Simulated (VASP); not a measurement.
The system is TaN.

```
Ta N
1.0
     0.00000    2.17900    2.17900
     2.17900    0.00000    2.17900
     2.17900    2.17900    0.00000
Ta N
1 1
Direct
  0.50000 0.50000 0.50000
  0.00000 0.00000 0.00000
```

- Program: VASP 6.6.1
- Task: relaxation of cell and atoms
- Functional: r2SCAN
- Potentials or basis: VASP PAW PBE potentials, release 64 (Ta_sv_GW, N)
- Cutoff: 770 eV
- k mesh: 10 × 10 × 10
- Occupations: fermi-dirac, width 0.05 eV
- Spin: no spin polarisation
- Hubbard terms: Ta d U = 4.0 eV

At the start: pressure 23.2 GPa; volume 10.35 Å³/atom.

Q: Where does the relaxation end?

A: Over 4 steps the energy falls by 44.2 meV/atom and the volume is 11.00 Å³/atom (+6.3 %); space group Fm-3m (No. 225, to 0.1 Å) before and after.

Step by step:
| step | energy change (eV) | largest force (eV/Å) | pressure (GPa) | volume (Å³) |
| --- | --- | --- | --- | --- |
| 1 | 0.0000 | 0.0000 | 23.17 | 20.69 |
| 2 | 0.3619 | 0.0000 | -35.78 | 25.50 |
| 3 | -0.0882 | 0.0000 | -1.09 | 22.06 |
| 4 | -0.0884 | 0.0000 | -0.09 | 21.99 |

Final structure:
```yaml
crystal:
  lattice:
    - [0.00000, 2.22366, 2.22366]
    - [2.22366, 0.00000, 2.22366]
    - [2.22366, 2.22366, 0.00000]
  atoms:
    - { symbol: Ta, position: [0.50000, 0.50000, 0.50000] }
    - { symbol: N, position: [0.00000, 0.00000, 0.00000] }
```

Caveat: the PAW data sets were made with another functional, which shifts forces and pressure a little; U without spin polarisation on a metal has little footing.

The r2SCAN+U cell relaxation behind this (2 atoms in its input) took 7 min of wall time on one MPI rank of Intel Xeon Platinum 8488C (Sapphire Rapids). Launch command: `mpirun -np 1 vasp_std > vasp.out`. The host was shared with other jobs, which can slow a run.
